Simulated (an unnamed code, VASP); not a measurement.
**CsEu: VASP beside the unnamed code**

INCAR

```
PREC = Accurate
ENCUT = 520
EDIFF = 1E-6
ISMEAR = -1
SIGMA = 0.1
LREAL = False
LASPH = True
NELM = 150
ALGO = Normal
ISIF = 2
LWAVE = False
LCHARG = False
ISPIN = 2
MAGMOM = 0 9.1
LORBIT = 11
LMAXMIX = 6
GGA = PE
NBANDS = 24
```

KPOINTS

```
regular mesh
0
Gamma
  8 8 4
```

Contents of POSCAR:

```
CsEu
1.0
    4.4269020918      0.0000000000      0.0000000000
   -2.2134510459      3.8338095395      0.0000000000
    0.0000000000      0.0000000000      7.9413283979
Cs Eu
1 1
Direct
    0.0000000000      0.0000000000      0.5000000000
    0.6666666667      0.3333333333      0.0000000000
```

Input for the unnamed code:

```yaml
crystal:
  lattice:
    - [4.426902091764852, 0.0, 0.0]
    - [-2.213451045882426, 3.833809539490581, 0.0]
    - [0.0, 0.0, 7.941328397882107]
  atoms:
    - { symbol: Cs, position: [0.0, 0.0, 0.5] }
    - { symbol: Eu, position: [0.6666666666666666, 0.3333333333333333, 0.0], spin: 9.1 }
basis:
  ecutwfc: 500.0
kpoints:
  mp_grid:
    grid: [8, 8, 4]
hamiltonian:
  xc: pbe
magnetization:
  spin_polarized: true
scf:
  occupations:
    method: fermi_dirac
    width: 0.1
```

Alike in both runs: task single point; functional PBE; k mesh 8 × 8 × 4; occupations fermi-dirac, width 0.1 eV; collinear spin.

```csv
,VASP,unnamed code
version,VASP 6.6.1,unnamed code
potentials or method,"VASP PAW PBE potentials, release 64 (Cs_sv, Eu), cutoff 520 eV","plane waves, PAW"
valence electrons in the cell,26,26
```

|  | VASP | unnamed code | unnamed code less VASP |
| --- | --- | --- | --- |
| net moment per atom (μB) | 3.82 | 3.82 | 0.000 |
| size of the moment on the site where the two differ most (μB) | 6.75 | 7.20 | +0.451 |

Site moments also hang on the region over which each program counts them. The unnamed code's warnings: given moment on shells.

Spin-orbit coupling is off throughout.
